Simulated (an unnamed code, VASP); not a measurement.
InAs in VASP and in the unnamed code

```
In As
1.0
     4.15002    0.00000    0.00000
     0.00000    4.15002    0.00000
     0.00000    0.00000   11.14942
In As
4 4
Direct
  0.97295 0.50000 0.25000
  0.50000 0.02705 0.50000
  0.50000 0.97295 0.00000
  0.02705 0.50000 0.75000
  0.00000 0.53991 0.50000
  0.46009 0.00000 0.25000
  0.53991 0.00000 0.75000
  0.00000 0.46009 0.00000
```

Alike in both runs: functional PBE; k mesh 4 × 4 × 2; occupations gaussian, width 0.1 eV; no spin polarisation.

The unnamed code relaxed the structure, and its values are those at the end. VASP's run is a single point on that final structure, the one shown.

|  | VASP | unnamed code |
| --- | --- | --- |
| version | VASP 6.6.1 | unnamed code |
| potentials or method | VASP PAW PBE potentials, release 64 (In_d, As) | scalar-relativistic, plane waves, PAW |
| plane-wave cutoff (eV) | 520 | 420 |
| valence electrons in the cell | 72 | 112 |

|  | VASP | unnamed code | unnamed code less VASP |
| --- | --- | --- | --- |
| gap on the k mesh at the Fermi level (eV) | none | none | - |
| pressure (GPa) | 0.1 | 0.0 | -0.05 |

A gap of «none» marks a metal or a gap that the smearing closes. VASP's potentials hold 72 valence electrons a cell and the unnamed code's 112, so a difference there can come from the potentials and not from the codes.

The k mesh is coarse, so the values compare programs but aren't converged.

Cost of the runs:

|  | VASP | unnamed code |
| --- | --- | --- |
| wall time | not given | 295 s |
| run on | 1 core | 1 thread |
| processor | virtual AMD Turin | Arm Neoverse V1 |
| launch command | `mpirun -np 1 vasp_std > vasp.out` | `dft run input.yaml --threads 1 --pin off --max-ram 2560MiB --backend cpu --events-out ev --progress --plain --runs-dir out` |

Each time is that of a single run on a host shared with other jobs, which can slow it. The unnamed code's time covers its whole relaxation, of 18 steps. The unnamed code was a development build.
